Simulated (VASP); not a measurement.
Crystal: LiY3.

```
CELL_PARAMETERS angstrom
0.00000 3.89985 3.89985
3.89985 0.00000 3.89985
3.89985 3.89985 0.00000
ATOMIC_POSITIONS crystal
Y 0.50000 0.50000 0.50000
Y 0.75000 0.75000 0.75000
Y 0.25000 0.25000 0.25000
Li 0.00000 0.00000 0.00000
```

* Program: VASP 6.6.1
* Task: relaxation of cell and atoms
* Functional: PBE
* Dispersion: D4
* Potentials or basis: VASP PAW PBE potentials, release 64 (Y_sv, Li_sv)
* Cutoff: 600 eV
* k mesh: 6 × 6 × 6
* Occupations: fermi-dirac, width 0.05 eV
* Spin: no spin polarisation

At the start: pressure -1.0 GPa; volume 29.66 Å³/atom.

**Question.** How do energy, volume and symmetry change on relaxing?

**Answer.** Over 3 steps the energy falls by 3.1 meV/atom and the volume is 28.72 Å³/atom (-3.2 %); space group Fm-3m (No. 225, to 0.1 Å) before and after.

Step by step:
```tsv
step	energy change (eV)	largest force (eV/Å)	pressure (GPa)	volume (Å³)
1	0.0000	0.0000	-1.05	118.62
2	-0.0123	0.0000	-0.13	115.33
3	-0.0125	0.0000	0.00	114.88
```

Final structure:
```
CELL_PARAMETERS angstrom
0.00000 3.85843 3.85843
3.85843 0.00000 3.85843
3.85843 3.85843 0.00000
ATOMIC_POSITIONS crystal
Y 0.50000 0.50000 0.50000
Y 0.75000 0.75000 0.75000
Y 0.25000 0.25000 0.25000
Li 0.00000 0.00000 0.00000
```

Caveat: the cutoff is under 1.25 times the usual one of these potentials, so pressure, stress and relaxed cells hold a basis-set (Pulay) error.

Timing: the PBE+D4 cell relaxation behind this (4 atoms in its input) took 2.6 min of wall time on one MPI rank of Intel Xeon Platinum 8488C (Sapphire Rapids). Launch command: `mpirun -np 1 vasp_std > vasp.out`. The host was shared, so the time is rough.
